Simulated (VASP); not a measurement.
A run of VASP 6.6.1:

The input INCAR:

```
PREC = Accurate ; ENCUT = 500
EDIFF = 1E-6 ; ISMEAR = 0
SIGMA = 0.2 ; LREAL = F
LASPH = T ; NELM = 120
ALGO = Normal ; ISIF = 2
LWAVE = F ; LCHARG = T
GGA = PE ; LELF = T
LVHAR = T ; NBANDS = 23
GGA_COMPAT = F
```

The input KPOINTS:

```
regular mesh
0
Gamma
  5 5 5
```

The input POSCAR:

```
Si4Sn
1.0
   -2.5949492134      2.5949492134      3.9218254455
    2.5949492134     -2.5949492134      3.9218254455
    2.5949492134      2.5949492134     -3.9218254455
Si Sn
4 1
Direct
    0.6461690108      0.6461690108      0.0000000000
    0.5000000000      0.0000000000      0.5000000000
    0.0000000000      0.5000000000      0.5000000000
    0.3538309892      0.3538309892      0.0000000000
    0.0000000000      0.0000000000      0.0000000000
```

Potentials or basis: VASP PAW PBE potentials, release 64 (Si, Sn_d).

Run with:

```bash
$ cat potpaw_PBE.64/Si/POTCAR potpaw_PBE.64/Sn_d/POTCAR > POTCAR
$ mpirun -np 1 vasp_std > vasp.out
```

Hardware: 1 thread of Intel(R) Xeon(R) Processor (Emerald Rapids), on a shared host.

Problem. Estimate the wall time of this run.

Solution. Wall time 49 s on 1 thread of Intel(R) Xeon(R) Processor (Emerald Rapids), on a shared host, peak memory 0.24 GiB. Counts: scf iterations 13, k points 18.
